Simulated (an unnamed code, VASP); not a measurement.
## Ni: VASP beside the unnamed code

```xyz
2
Lattice="0.0000 2.4535 2.4535 2.4535 0.0000 2.4535 2.4535 2.4535 0.0000" Properties=species:S:1:pos:R:3 pbc="T T T"
Ni    0.6134    0.6134    0.6134
Ni    4.2936    4.2936    4.2936
```

Alike in both runs: task relaxation of cell and atoms; functional BLYP; k mesh 11 × 11 × 11; occupations fermi-dirac, width 0.1 eV; no spin polarisation.

|  | VASP | unnamed code |
| --- | --- | --- |
| version | VASP 6.6.1 | unnamed code |
| potentials or method | VASP PAW PBE potentials, release 64 (Ni), cutoff 600 eV | plane waves (420 eV) with PAW, scalar-relativistic |
| valence electrons in the cell | 20 | 36 |

```csv
,VASP,unnamed code,unnamed code less VASP
relaxed volume (Å³/atom),17.46,17.43,-0.026
relaxed length of the cell vector where the two differ most in proportion (Å),3.669,3.667,-0.0018
```

VASP's potentials were made for PBE, not for BLYP. VASP's potentials hold 20 valence electrons a cell and the unnamed code's 36, so a difference there can come from the potentials and not from the codes.

Noted on VASP's run: the volume moved by over 15 %.

Run times:

|  | VASP | unnamed code |
| --- | --- | --- |
| wall time | not given | 14 s |
| run on | 1 core | 2 threads |
| processor | Intel Xeon 8259CL | AMD EPYC 7R43 (Zen 3) |
| launch command | `mpirun -np 1 vasp_std > vasp.out` | not recorded |

Each run was timed once on a shared host, so it is rough. The unnamed code's time covers its whole relaxation, of 7 steps. The unnamed code was a development build.
